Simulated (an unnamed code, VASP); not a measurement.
# One calculation of In3H2, two programs

INCAR

```
SYSTEM = In3H2
PREC     = Accurate       ! precision mode
ENCUT    = 600            ! plane-wave cutoff, eV
EDIFF    = 1E-6           ! SCF threshold, eV
ISMEAR   = 0              ! smearing method
SIGMA    = 0.1            ! smearing width, eV
LREAL    = .FALSE.        ! projectors in reciprocal space
LASPH    = .TRUE.         ! aspherical terms in the spheres
NELM     = 80             ! most SCF steps
ALGO     = Normal         ! electronic algorithm
ISIF     = 3              ! what is computed and relaxed
LWAVE    = .FALSE.        ! write WAVECAR
LCHARG   = .FALSE.        ! write CHGCAR
GGA      = PE             ! functional
IBRION   = 2              ! ionic algorithm
NSW      = 90             ! ionic steps
EDIFFG   = -0.04          ! ionic threshold
```

File KPOINTS:

```
Automatic mesh
0
G
  6 6 4
  0 0 0
```

POSCAR

```
In3H2
1.0
    3.9480340672      0.0000000000      0.0000000000
   -1.9740170336      3.4190977972      0.0000000000
    0.0000000000      0.0000000000      6.1424997036
In H
3 2
Direct
    0.0000000000      0.0000000000      0.0000000000
    0.3333333333      0.6666666667      0.6450000000
    0.6666666667      0.3333333333      0.3550000000
    0.3333333333      0.6666666667      0.2450000000
    0.6666666667      0.3333333333      0.7550000000
```

Input for the unnamed code:

```yaml
crystal:
  lattice:
    - [3.9480340672, 0.0, 0.0]
    - [-1.9740170336, 3.4190977972, 0.0]
    - [0.0, 0.0, 6.1424997036]
  atoms:
    - { symbol: In, position: [0.0, 0.0, 0.0] }
    - { symbol: In, position: [0.3333333333, 0.6666666667, 0.645] }
    - { symbol: In, position: [0.6666666667, 0.3333333333, 0.355] }
    - { symbol: H, position: [0.3333333333, 0.6666666667, 0.245] }
    - { symbol: H, position: [0.6666666667, 0.3333333333, 0.755] }
basis:
  ecutwfc: 420
kpoints:
  mp_grid: { grid: [6, 6, 4] }
hamiltonian:
  xc: pbe
scf:
  occupations: { method: gaussian, width: 0.1 }
  lower_state_search: "off"
output:
  forces: true
  stress: true
  eigenvalues: true
relax:
  adjacent_minimum: "off"
  f_tol: 0.04
  max_steps: 70
  cell: { stress_tol: 0.4 }
```

Alike in both runs: task relaxation of cell and atoms; functional PBE; k mesh 6 × 6 × 4; occupations gaussian, width 0.1 eV; no spin polarisation.

|  | VASP | unnamed code |
| --- | --- | --- |
| version | VASP 6.6.1 | unnamed code |
| potentials or method | VASP PAW PBE potentials, release 64 (In_d, H) | scalar-relativistic, plane waves, PAW |
| plane-wave cutoff (eV) | 600 | 420 |
| valence electrons in the cell | 41 | 41 |

|  | VASP | unnamed code | unnamed code less VASP |
| --- | --- | --- | --- |
| gap on the k mesh at the Fermi level, each at its own relaxed structure (eV) | none | none | - |
| relaxed volume (Å³/atom) | 18.90 | 19.02 | +0.118 |
| relaxed length of the cell vector where the two differ most in proportion (Å) | 8.448 | 8.506 | +0.0582 |

A gap of «none» marks a metal or a gap that the smearing closes.

Noted on VASP's run: too few bands were computed for a metal, which touches its energy and stress.

Cost of the runs:

- unnamed code: 85 s of wall time on 1 thread of an Intel Xeon Platinum 8259CL (Skylake/Cascade Lake), started by `dft run input.yaml --threads 1 --pin off --max-ram 2560MiB --backend cpu --events-out ev --progress --plain --runs-dir out`.

Each run was timed once on a shared host, so it is rough. The unnamed code's time covers its whole relaxation, of 18 steps. The unnamed code was a development build.
